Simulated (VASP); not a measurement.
# Ni (Pm-3n) in VASP: a series of runs

The runs below take Ni through single point, relaxation of cell and atoms, with RPBE.

Everything below comes from runs of VASP 6.6.1. Logs are shortened: lines on timing, memory, paths and dates and some standing lists are left out, and cuts for length are marked.

### 1 The cell of the first run

The structure is cubic, space group Pm-3n (No. 223). The conventional cell has a = 4.511 Å, b = 4.511 Å, c = 4.511 Å, α = 90.00°, β = 90.00°, γ = 90.00°. Within 3.3 Å of Ni (site symmetry m-3) lie 12 Ni at 2.52 Å. Within 3.0 Å of Ni (site symmetry -4m2) lie 14 Ni at 2.26 to 2.76 Å.

### 2 Single point, RPBE, collinear spin, ferromagnetic start

Contents of INCAR:

```
SYSTEM = Ni
PREC = Accurate
ENCUT = 520
EDIFF = 1E-6
ISMEAR = -1
SIGMA = 0.05
LREAL = .FALSE.
LASPH = .TRUE.
NELM = 150
ALGO = Normal
ISIF = 2
LWAVE = .FALSE.
LCHARG = .FALSE.
ISPIN = 2
MAGMOM = 0.633 0.633 0.625 0.625 0.625 0.625 0.625 0.625
LORBIT = 11
LMAXMIX = 4
GGA = RP
NBANDS = 54
```

Contents of KPOINTS:

```
Automatic mesh
0
G
  8 8 8
  0 0 0
```

Contents of POSCAR:

```
Ni
1.0
    4.5114659494      0.0000000000      0.0000000000
    0.0000000000      4.5114659494      0.0000000000
    0.0000000000      0.0000000000      4.5114659494
Ni
8
Direct
    1.0000000000      1.0000000000      0.0000000000
    0.5000000000      0.5000000000      0.5000000000
    0.2500000000      0.0000000000      0.5000000000
    0.7500000000      0.0000000000      0.5000000000
    0.5000000000      0.2500000000      0.0000000000
    0.5000000000      0.7500000000      0.0000000000
    0.0000000000      0.5000000000      0.2500000000
    0.0000000000      0.5000000000      0.7500000000
```

Potentials or basis: VASP PAW PBE potentials, release 64 (Ni).

On the command line:

```
$ cat potpaw_PBE.64/Ni/POTCAR > POTCAR
$ mpirun -np 1 vasp_std > vasp.out
```

OUTCAR:

```text
SYSTEM = Ni
   PREC = Accurate
   ENCUT = 520
   EDIFF = 1E-6
   ISMEAR = -1
   LREAL = .FALSE.
   LASPH = .TRUE.
   NELM = 150
   ISIF = 2
   ISPIN = 2
   LORBIT = 11
   GGA = RP

 ion  position               nearest neighbor table
   1  0.000  0.000  0.000-   3 2.52   4 2.52   5 2.52   6 2.52   7 2.52   8 2.52   3 2.52   4 2.52
                             7 2.52   8 2.52   5 2.52   6 2.52
   2  0.500  0.500  0.500-   3 2.52   4 2.52   5 2.52   6 2.52   7 2.52   8 2.52   5 2.52   6 2.52
                             3 2.52   4 2.52   7 2.52   8 2.52
   3  0.250  0.000  0.500-   4 2.26   4 2.26   1 2.52   1 2.52   2 2.52   2 2.52   8 2.76   7 2.76
                             8 2.76   7 2.76   6 2.76   5 2.76   5 2.76   6 2.76
   4  0.750  0.000  0.500-   3 2.26   3 2.26   1 2.52   1 2.52   2 2.52   2 2.52   8 2.76   7 2.76
                             8 2.76   7 2.76   6 2.76   5 2.76   5 2.76   6 2.76
   5  0.500  0.250  0.000-   6 2.26   6 2.26   1 2.52   2 2.52   2 2.52   1 2.52   8 2.76   7 2.76
                             7 2.76   8 2.76   3 2.76   4 2.76   3 2.76   4 2.76
   6  0.500  0.750  0.000-   5 2.26   5 2.26   1 2.52   2 2.52   2 2.52   1 2.52   8 2.76   7 2.76
                             7 2.76   8 2.76   3 2.76   4 2.76   3 2.76   4 2.76
   7  0.000  0.500  0.250-   8 2.26   8 2.26   1 2.52   2 2.52   1 2.52   2 2.52   3 2.76   4 2.76
                             5 2.76   3 2.76   4 2.76   6 2.76   5 2.76   6 2.76
   8  0.000  0.500  0.750-   7 2.26   7 2.26   1 2.52   2 2.52   1 2.52   2 2.52   3 2.76   4 2.76
                             5 2.76   3 2.76   4 2.76   6 2.76   5 2.76   6 2.76

  LATTYP: Found a simple cubic cell.
 ALAT       =     4.5114659494

  Lattice vectors:

 A1 = (   4.5114659494,   0.0000000000,   0.0000000000)
 A2 = (   0.0000000000,   4.5114659494,   0.0000000000)
 A3 = (   0.0000000000,   0.0000000000,   4.5114659494)

Analysis of symmetry for initial positions (statically):
=====================================================================
 Subroutine PRICEL returns:
 Original cell was already a primitive cell.

 Routine SETGRP: Setting up the symmetry group for a
 simple cubic supercell.

 Subroutine GETGRP returns: Found 48 space group operations
 (whereof 24 operations were pure point group operations)
 out of a pool of 48 trial point group operations.

The static configuration has the point symmetry T_h .
 The point group associated with its full space group is O_h .

Analysis of symmetry for dynamics (positions and initial velocities):
=====================================================================
 Subroutine PRICEL returns:
 Original cell was already a primitive cell.

 Routine SETGRP: Setting up the symmetry group for a
 simple cubic supercell.

 Subroutine GETGRP returns: Found 48 space group operations
 (whereof 24 operations were pure point group operations)
 out of a pool of 48 trial point group operations.

The dynamic configuration has the point symmetry T_h .
 The point group associated with its full space group is O_h .

Analysis of structural, dynamic, and magnetic symmetry:
=====================================================================
 Subroutine PRICEL returns:
 Original cell was already a primitive cell.

 Routine SETGRP: Setting up the symmetry group for a
 simple cubic supercell.

 Subroutine GETGRP returns: Found 48 space group operations
 (whereof 24 operations were pure point group operations)
 out of a pool of 48 trial point group operations.

The overall configuration has the point symmetry T_h .
 The point group associated with its full space group is O_h .

 Subroutine INISYM returns: Found 48 space group operations
 (whereof 24 operations are pure point group operations),
 and found     1 'primitive' translations

----------------------------------------------------------------------------------------

                                     Primitive cell

  volume of cell :      91.8233

  direct lattice vectors                    reciprocal lattice vectors
     4.511465949  0.000000000  0.000000000     0.221657442  0.000000000  0.000000000
     0.000000000  4.511465949  0.000000000     0.000000000  0.221657442  0.000000000
     0.000000000  0.000000000  4.511465949     0.000000000  0.000000000  0.221657442

  length of vectors
     4.511465949  4.511465949  4.511465949     0.221657442  0.221657442  0.221657442

  position of ions in fractional coordinates (direct lattice)
     0.000000000  0.000000000  0.000000000
     0.500000000  0.500000000  0.500000000
     0.250000000  0.000000000  0.500000000
     0.750000000  0.000000000  0.500000000
[... 81 lines left out ...]
   ISPIN  =      2    spin polarized calculation?
   LNONCOLLINEAR =      F non collinear calculations
   LSORBIT =      F    spin-orbit coupling
   LASPH  =      T    aspherical Exc in radial PAW
   ENCUT  =  520.0 eV  38.22 Ry    6.18 a.u.   8.39  8.39  8.39*2*pi/ulx,y,z
   NELM   =    150;   NELMIN=  2; NELMDL= -5     # of ELM steps
   EDIFF  = 0.1E-05   stopping-criterion for ELM
   LREAL  =      F    real-space projection
   EDIFFG = 0.1E-04   stopping-criterion for IOM
   NSW    =      0    number of steps for IOM
   IBRION =     -1    ionic relax: 0-MD 1-quasi-New 2-CG
   NFREE  =      0    steps in history (QN), initial steepest desc. (CG)
   ISIF   =      2    stress and relaxation
   ISYM   =      2    0-nonsym 1-usesym 2-fastsym
   POTIM  = 0.5000    time-step for ionic-motion
   TEBEG  =    0.0;   TEEND  =   0.0 temperature during run
   PSTRESS=    0.0 pullay stress
   NELECT =      80.0000    total number of electrons
   NUPDOWN=      -1.0000    fix difference up-down
   EMIN   =  10.00;   EMAX   =-10.00  energy-range for DOS
   EFERMI =   0.00;   METHOD = LEGACY
   ISMEAR =    -1;   SIGMA  =   0.05  broadening in eV -4-tet -1-fermi 0-gaus
   EFERMI_NEDOS =   21; number of points for ismear=-14 and -15
   IALGO  =     38    algorithm
   IMIX   =      4    mixing-type and parameters
     AMIX     =   0.40;   BMIX     =  1.00
     AMIX_MAG =   1.60;   BMIX_MAG =  1.00
  volume/ion in A,a.u.               =      11.48        77.46
  Fermi-wavevector in a.u.,A,eV,Ry     =   1.563581  2.954740 33.263341  2.444787
  Thomas-Fermi vector in A             =   2.666331
   LORBIT       =     11    0 simple, 1 ext, 2 COOP (PROOUT), +10 PAW based schemes
   GGA     = RP    functional components
   LHFCALC =     F    Hartree Fock is set to
   AEXX    =    0.0000 exact exchange contribution
   IVDW    =     0    specifies the selected vdW correction
   LEPSILON=     F    determine dielectric tensor
   LRPA    =     F    only Hartree local field effects (RPA)
 spin polarized calculation
  energy-cutoff  :      520.00
  volume of cell :       91.82
 maximum number of plane-waves:      2517
 NGX is ok and might be reduce to    36
   NGX = 17   NGY = 17   NGZ = 17

 number of electron      79.9999952 magnetization       4.8988470

 Free energy of the ion-electron system (eV)
  ---------------------------------------------------
  ext. energy  EPLUGINS =         0.00000000
  ---------------------------------------------------
  free energy    TOTEN  =       -38.64137958 eV

  energy without entropy =      -38.48341742  energy(sigma->0) =      -38.56239850

 E-fermi :   8.7993     XC(G=0): -12.8028

 val. band max:        8.7977957631   @ k =   0.2500   0.2500   0.2500
 cond. band min:       8.8028705311   @ k =   0.2500   0.2500   0.0000
 fundamental gap:      0.0050747680
 Fermi energy:         8.7992559260

 spin component 1

 k-point     1 :       0.0000    0.0000    0.0000
  band No.  band energies     occupation
      1       0.1683      1.00000
      2       4.1889      1.00000
      3       4.1889      1.00000
      4       4.7966      1.00000
      5       5.1613      1.00000
      6       5.1613      1.00000
[... 1309 lines left out ...]
     51      16.9000      0.00000
     52      17.7207      0.00000

 [... further k-points ...]

 spin component 2

 k-point     1 :       0.0000    0.0000    0.0000
  band No.  band energies     occupation
      1       0.1170      1.00000
      2       4.5383      1.00000
      3       4.5383      1.00000
      4       5.0854      1.00000
      5       5.6913      1.00000
      6       5.6913      1.00000
[... 1309 lines left out ...]
     51      17.0728      0.00000
     52      17.9294      0.00000

 [... further k-points ...]

 [bands above 52 left out]

------------------------ aborting loop because EDIFF is reached ----------------------------------------

  FORCE on cell =-STRESS in cart. coord.  units (eV):
  Direction    XX          YY          ZZ          XY          YZ          ZX
  --------------------------------------------------------------------------------------
  -------------------------------------------------------------------------------------
  Total        0.2301541      0.2301541      0.2301541     -0.0000000      0.0000000      0.0000000
  in kB        4.0158384      4.0158384      4.0158384     -0.0000000      0.0000000      0.0000000
  external PRESSURE =       4.0158384 kB  Pullay stress =       0.0000000 kB

 VOLUME and BASIS-vectors are now :
 -----------------------------------------------------------------------------
  energy-cutoff  :      520.00
  volume of cell :       91.82
      direct lattice vectors                 reciprocal lattice vectors
     4.511465949  0.000000000  0.000000000     0.221657442  0.000000000  0.000000000
     0.000000000  4.511465949  0.000000000     0.000000000  0.221657442  0.000000000
     0.000000000  0.000000000  4.511465949     0.000000000  0.000000000  0.221657442

 POSITION                                       TOTAL-FORCE (eV/Angst)
 -----------------------------------------------------------------------------------
      0.00000      0.00000      0.00000        -0.000000     -0.000000     -0.000000
      2.25573      2.25573      2.25573        -0.000000     -0.000000     -0.000000
      1.12787      0.00000      2.25573        -0.000000      0.000000      0.000000
      3.38360      0.00000      2.25573         0.000000      0.000000     -0.000000
      2.25573      1.12787      0.00000         0.000000     -0.000000      0.000000
      2.25573      3.38360      0.00000         0.000000      0.000000      0.000000
      0.00000      2.25573      1.12787        -0.000000     -0.000000     -0.000000
      0.00000      2.25573      3.38360        -0.000000     -0.000000      0.000000
 -----------------------------------------------------------------------------------
    total drift:                                0.000000      0.000000     -0.000000

  FREE ENERGIE OF THE ION-ELECTRON SYSTEM (eV)
  ---------------------------------------------------
  free  energy   TOTEN  =       -38.6413795777 eV

  energy  without entropy=      -38.4834174179  energy(sigma->0) =      -38.56239850

 total charge

# of ion       s       p       d       tot
------------------------------------------
    1        0.480   0.461   8.295   9.236
    2        0.480   0.461   8.295   9.236
    3        0.473   0.449   8.316   9.238
    4        0.473   0.449   8.316   9.238
    5        0.473   0.449   8.316   9.238
    6        0.473   0.449   8.316   9.238
    7        0.473   0.449   8.316   9.238
    8        0.473   0.449   8.316   9.238
--------------------------------------------------
tot          3.800   3.614  66.487  73.900

 magnetization (x)

# of ion       s       p       d       tot
------------------------------------------
    1       -0.006  -0.025   0.670   0.638
    2       -0.006  -0.025   0.670   0.638
    3       -0.004  -0.022   0.648   0.623
    4       -0.004  -0.022   0.648   0.623
    5       -0.004  -0.022   0.648   0.623
    6       -0.004  -0.022   0.648   0.623
    7       -0.004  -0.022   0.648   0.623
    8       -0.004  -0.022   0.648   0.623
--------------------------------------------------
tot         -0.035  -0.182   5.229   5.012
```

Wall time 6.2 min (1 thread of Intel Xeon Platinum 8259CL at 2.50GHz (Skylake/Cascade Lake), shared host); peak memory 0.38 GiB.

Results:

* Free energy: -38.6414 eV
* Pressure: 0.4 GPa
* Net moment: 4.90 μB per cell
* Site moments: Ni +0.64, +0.62 (each value once) μB
* Valence electrons inside the program's atomic spheres: Ni 9.24

Caveat: the PAW data sets were made with another functional, which shifts forces and pressure a little.

### 3 Single point, RPBE

This run uses another cell than the first one, of 11.43 Å³/atom.

Contents of INCAR:

```
  PREC = Accurate
  ENCUT = 520
  EDIFF = 1E-7
  ISMEAR = -1
  SIGMA = 0.1
  LREAL = F
  LASPH = T
  NELM = 80
  ALGO = Normal
  ISIF = 2
  LWAVE = F
  LCHARG = F
  GGA = RP
  NBANDS = 50
```

Contents of KPOINTS:

```
regular mesh
0
Gamma
  8 8 8
```

Contents of POSCAR:

```
Ni
1.0
    4.5053909647      0.0000000000      0.0000000000
    0.0000000000      4.5053909647      0.0000000000
    0.0000000000      0.0000000000      4.5053909647
Ni
8
Direct
    1.0000000000      0.0000000000      0.0000000000
    0.5000000000      0.5000000000      0.5000000000
    0.2500000000      0.0000000000      0.5000000000
    0.7500000000      0.0000000000      0.5000000000
    0.5000000000      0.2500000000      0.0000000000
    0.5000000000      0.7500000000      0.0000000000
    0.0000000000      0.5000000000      0.2500000000
    0.0000000000      0.5000000000      0.7500000000
```

Potentials or basis: VASP PAW PBE potentials, release 64 (Ni).

On the command line:

```
$ cat potpaw_PBE.64/Ni/POTCAR > POTCAR
$ mpirun -np 1 vasp_std > vasp.out
```

It took 3.3 min on 1 thread of Intel Xeon 8259CL, shared host; peak memory 0.26 GiB.

The run converged. Its results:

* Free energy: -38.6431 eV
* Pressure: 0.2 GPa
* Band gap on the k mesh: zero (bands 40 and 41 overlap by 0.16 eV)

Levels at points of the mesh, in eV from the Fermi level:
| k point | band 38 | band 39 | band 40 | band 41 | band 42 | band 43 | band 44 | band 45 |
| --- | --- | --- | --- | --- | --- | --- | --- | --- |
| (0.00, 0.00, 0.00) | -0.18 | 0.00 | 0.00 | 0.00 | 1.40 | 1.40 | 1.40 | 2.82 |
| (0.50, 0.00, 0.00) | -0.32 | -0.01 | -0.01 | 0.23 | 0.23 | 2.11 | 2.11 | 2.59 |
| (0.50, 0.50, 0.00) | -0.13 | -0.13 | -0.12 | 0.03 | 0.10 | 0.10 | 0.29 | 2.37 |
| (0.50, 0.50, 0.50) | -0.26 | -0.26 | -0.26 | 0.59 | 0.59 | 0.59 | 0.59 | 0.59 |

Caveat: the PAW data sets were made with another functional, which shifts forces and pressure a little; the run has no spin polarisation.

### 4 Relaxation of cell and atoms, RPBE

This run uses another cell than the first one, of 10.94 Å³/atom.

Contents of INCAR:

```
SYSTEM = Ni
ALGO     = Normal         ! electronic algorithm
EDIFF    = 1E-7           ! SCF threshold, eV
EDIFFG   = -0.01          ! ionic threshold
ENCUT    = 600            ! plane-wave cutoff, eV
GGA      = RP             ! functional
IBRION   = 2              ! ionic algorithm
ISIF     = 3              ! what is computed and relaxed
ISMEAR   = -1             ! smearing method
LASPH    = .True.         ! aspherical terms in the spheres
LCHARG   = .False.        ! write CHGCAR
LREAL    = .False.        ! projectors in reciprocal space
LWAVE    = .False.        ! write WAVECAR
NELM     = 100            ! most SCF steps
NSW      = 80             ! ionic steps
PREC     = Accurate       ! precision mode
SIGMA    = 0.1            ! smearing width, eV
```

Contents of KPOINTS:

```
k-points
0
Gamma
  6 6 6
  0 0 0
```

Contents of POSCAR:

```
Ni
1.0
    4.4398105893      0.0000000000      0.0000000000
    0.0000000000      4.4398105893      0.0000000000
    0.0000000000      0.0000000000      4.4398105893
Ni
8
Direct
    0.0000000000      0.0000000000      0.0000000000
    0.5000000000      0.5000000000      0.5000000000
    0.2500000000      0.0000000000      0.5000000000
    0.7500000000      0.0000000000      0.5000000000
    0.5000000000      0.2500000000      0.0000000000
    0.5000000000      0.7500000000      0.0000000000
    0.0000000000      0.5000000000      0.2500000000
    0.0000000000      0.5000000000      0.7500000000
```

On the command line:

```
$ cat potpaw_PBE.64/Ni/POTCAR > POTCAR
$ mpirun -np 1 vasp_std > vasp.out
```

It took 4.7 min on 1 thread of Intel Xeon 8259CL, shared host; peak memory 0.25 GiB.

Results (log left out):

```yaml
Free_energy: -38.6464 eV
Relaxed_volume: 11.44 Å³/atom
Relaxed_cell: a = 4.506 Å, b = 4.506 Å, c = 4.506 Å, α = 90.00°, β = 90.00°, γ = 90.00°
Space_group_after_relaxing_to_0.1_Å: Pm-3n (No. 223)
Energy_gained_by_relaxing: 12.4 meV/atom
Ionic_steps: 3
Pressure_after_relaxing: 0.0 GPa
Band_gap_on_the_k_mesh: zero (bands 40 and 41 overlap by 0.13 eV)
```

Step by step:
```
step  energy change (eV)  largest force (eV/Å)  pressure (GPa)  volume (Å³)
   1              0.0000                0.0000            8.40        87.52
   2             -0.0347                0.0000           -5.72        94.98
   3             -0.0995                0.0000            0.00        91.51
```

Final structure:
```
Ni
1.0
     4.50628    0.00000    0.00000
     0.00000    4.50628    0.00000
     0.00000    0.00000    4.50628
Ni
8
Direct
  0.00000 0.00000 0.00000
  0.50000 0.50000 0.50000
  0.25000 0.00000 0.50000
  0.75000 0.00000 0.50000
  0.50000 0.25000 0.00000
  0.50000 0.75000 0.00000
  0.00000 0.50000 0.25000
  0.00000 0.50000 0.75000
```

Levels at points of the mesh, in eV from the Fermi level:
```tsv
k point	band 37	band 38	band 39	band 40	band 41	band 42	band 43	band 44	band 45	band 46
(0.00, 0.00, 0.00)	-0.18	-0.18	0.00	0.00	0.00	1.40	1.40	1.40	2.81	2.81
(0.50, 0.00, 0.00)	-0.32	-0.32	-0.01	-0.01	0.23	0.23	2.11	2.11	2.59	2.59
(0.50, 0.50, 0.00)	-0.28	-0.13	-0.13	-0.12	0.03	0.10	0.10	0.29	2.37	4.13
(0.50, 0.50, 0.50)	-0.26	-0.26	-0.26	-0.26	0.59	0.59	0.59	0.59	0.59	0.59
```

Caveat: the PAW data sets were made with another functional, which shifts forces and pressure a little; the run has no spin polarisation. Spin polarisation is off, so any magnetic state and its effect on volume and gap are missing.

### 5 The runs side by side

| task | spin | cell | k mesh | cutoff (eV) | smearing | gap on the mesh (eV) | pressure (GPa) |
| --- | --- | --- | --- | --- | --- | --- | --- |
| single point | collinear, ferromagnetic start | a = 4.511 Å, 8 atoms | 8 × 8 × 8 | 520 | fermi-dirac 0.05 eV | none | 0.4 |
| single point | off | a = 4.505 Å, 8 atoms | 8 × 8 × 8 | 520 | fermi-dirac 0.1 eV | none | 0.2 |
| relaxation of cell and atoms | off | relaxed from a = 4.440 Å, 8 atoms | 6 × 6 × 6 | 600 | fermi-dirac 0.1 eV | none | 0.0 |

Alike in all rows: level RPBE; potentials or basis VASP PAW PBE potentials, release 64 (Ni).

Caveats: the PAW data sets were made with another functional, which shifts forces and pressure a little.

Total energies depend on the potentials used, so only differences within one code and one set of settings carry meaning.
